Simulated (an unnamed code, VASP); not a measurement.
# Two plane-wave programs on Cs

INCAR

```
  PREC = Accurate
  ENCUT = 600
  EDIFF = 1E-6
  ISMEAR = 0
  SIGMA = 0.1
  LREAL = F
  LASPH = T
  NELM = 80
  ALGO = Fast
  ISIF = 3
  LWAVE = F
  LCHARG = F
  GGA = PS
  IBRION = 2
  NSW = 100
  EDIFFG = -0.01
```

KPOINTS

```
Automatic mesh
0
Gamma
  10 10 10
```

Contents of POSCAR:

```
Cs
1.0
    0.0000000000      5.2004022391      5.2004022391
    5.2004022391      0.0000000000      5.2004022391
    5.2004022391      5.2004022391      0.0000000000
Cs
2
Direct
    0.5000000000      0.5000000000      0.5000000000
    0.7500000000      0.7500000000      0.7500000000
```

Input for the unnamed code:

```yaml
crystal:
  lattice:
    - [0.0, 5.2004022391, 5.2004022391]
    - [5.2004022391, 0.0, 5.2004022391]
    - [5.2004022391, 5.2004022391, 0.0]
  atoms:
    - { symbol: Cs, position: [0.5, 0.5, 0.5] }
    - { symbol: Cs, position: [0.75, 0.75, 0.75] }
basis:
  ecutwfc: 420
kpoints:
  mp_grid: { grid: [10, 10, 10] }
hamiltonian:
  xc: pbesol
scf:
  occupations: { method: gaussian, width: 0.1 }
output:
  forces: true
  stress: true
  eigenvalues: true
relax:
  adjacent_minimum: "off"
  f_tol: 0.01
  max_steps: 80
  cell: { stress_tol: 0.05 }
```

Alike in both runs: task relaxation of cell and atoms; functional PBEsol; k mesh 10 × 10 × 10; occupations gaussian, width 0.1 eV; no spin polarisation.

|  | VASP | unnamed code |
| --- | --- | --- |
| version | VASP 6.6.1 | unnamed code |
| potentials or method | VASP PAW PBE potentials, release 64 (Cs_sv) | scalar-relativistic, plane waves, PAW |
| plane-wave cutoff (eV) | 600 | 420 |
| valence electrons in the cell | 18 | 18 |

```csv
,VASP,unnamed code,unnamed code less VASP
"gap on the k mesh at the Fermi level, each at its own relaxed structure (eV)",none,none,-
relaxed volume (Å³/atom),171.63,171.03,-0.595
relaxed length of the cell vector where the two differ most in proportion (Å),7.859,7.850,-0.0091
```

VASP's potentials were made for PBE, not for PBEsol. A gap of «none» marks a metal or a gap that the smearing closes.

Spin-orbit coupling is off throughout. Noted on VASP's run: the volume moved by over 15 %.
